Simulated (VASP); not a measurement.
Write the native input for VASP 6.6.1 that does the following.

```
Task                   : single point
Functional             : PBE
Dispersion             : D4
Potentials or basis    : VASP PAW PBE potentials, release 64 (Au)
Cutoff                 : 400 eV
k mesh                 : 15 × 15 × 1
Occupations            : methfessel-paxton, width 0.1 eV
Spin                   : no spin polarisation
Dipole correction      : yes
Further INCAR settings : ALGO = Normal; EDIFF = 1e-06; NBANDS = 24; NELMDL = -8
```

The structure of Au lies in POSCAR:

```
Au
1.0
    2.8932271192      0.0000000000      0.0000000000
   -1.4466135596      2.5056081842      0.0000000000
    0.0000000000      0.0000000000     28.6434134702
Au
3
Direct
    0.0000000000      0.0000000000      0.2443842808
    0.6666666667      0.3333333333      0.3283777737
    0.3333333333      0.6666666667      0.4119941690
```

The input as run:

INCAR

```
ALGO = Normal
DIPOL = 0.5 0.5 0.328
EDIFF = 1E-6
ENCUT = 400
GGA = PE
GGA_COMPAT = F
IDIPOL = 3
ISIF = 2
ISMEAR = 1
IVDW = 13
LASPH = T
LCHARG = F
LDIPOL = T
LREAL = F
LWAVE = F
NBANDS = 24
NELM = 120
NELMDL = -8
PREC = Accurate
SIGMA = 0.1
```

KPOINTS

```
k-points
0
Gamma
  15 15 1
```

Potentials or basis: VASP PAW PBE potentials, release 64 (Au).

Run with:

```sh
$ cat potpaw_PBE.64/Au/POTCAR > POTCAR
$ mpirun -np 1 vasp_std > vasp.out
```

It gave:

The largest force is 0.039 eV/Å. The band gap on the k mesh is zero (an odd number of electrons rules out a gap without spin polarisation) and the dispersion energy per atom is -0.487 eV.

Caveat: spin-orbit coupling is left out, which moves the levels of the heavy elements.

Run time: 110 s on 1 thread of Intel(R) Xeon(R) Processor (Emerald Rapids) (shared host), peak memory 0.28 GiB.
